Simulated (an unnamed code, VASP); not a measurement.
# Tl: VASP beside the unnamed code

INCAR

```
PREC = Accurate
ENCUT = 520
EDIFF = 1E-6
ISMEAR = 0
SIGMA = 0.1
LREAL = False
LASPH = True
NELM = 100
ALGO = Normal
ISIF = 2
LWAVE = False
LCHARG = False
GGA = PE
NBANDS = 20
```

The input KPOINTS:

```
Automatic mesh
0
Gamma
  6 6 6
```

The input POSCAR:

```
Tl
1.0
    0.0000000000      3.2492284846      3.2492284846
    3.2492284846      0.0000000000      3.2492284846
    3.2492284846      3.2492284846      0.0000000000
Tl
2
Direct
    0.5000000000      0.5000000000      0.5000000000
    0.7500000000      0.7500000000      0.7500000000
```

Input for the unnamed code:

```yaml
crystal:
  lattice:
    - [0.0, 3.2492284846, 3.2492284846]
    - [3.2492284846, 0.0, 3.2492284846]
    - [3.2492284846, 3.2492284846, 0.0]
  atoms:
    - { symbol: Tl, position: [0.5, 0.5, 0.5] }
    - { symbol: Tl, position: [0.75, 0.75, 0.75] }
basis:
  ecutwfc: 420
kpoints:
  mp_grid: { grid: [6, 6, 6] }
hamiltonian:
  xc: pbe
scf:
  occupations: { method: gaussian, width: 0.1 }
  lower_state_search: "off"
output:
  forces: true
  stress: true
  eigenvalues: true
```

Alike in both runs: task single point; functional PBE; k mesh 6 × 6 × 6; occupations gaussian, width 0.1 eV; no spin polarisation.

```csv
,VASP,unnamed code
version,VASP 6.6.1,unnamed code
potentials or method,"VASP PAW PBE potentials, release 64 (Tl_d)","scalar-relativistic, plane waves, PAW"
plane-wave cutoff (eV),520,420
valence electrons in the cell,26,26
```

```tsv
	VASP	unnamed code	unnamed code less VASP
gap on the k mesh at the Fermi level (eV)	none	none	-
pressure (GPa)	7.8	7.8	+0.04
```

A gap of «none» marks a metal or a gap that the smearing closes. With one functional, cell and mesh, what is left measures potentials, basis and numerics.

Spin-orbit coupling is off throughout.
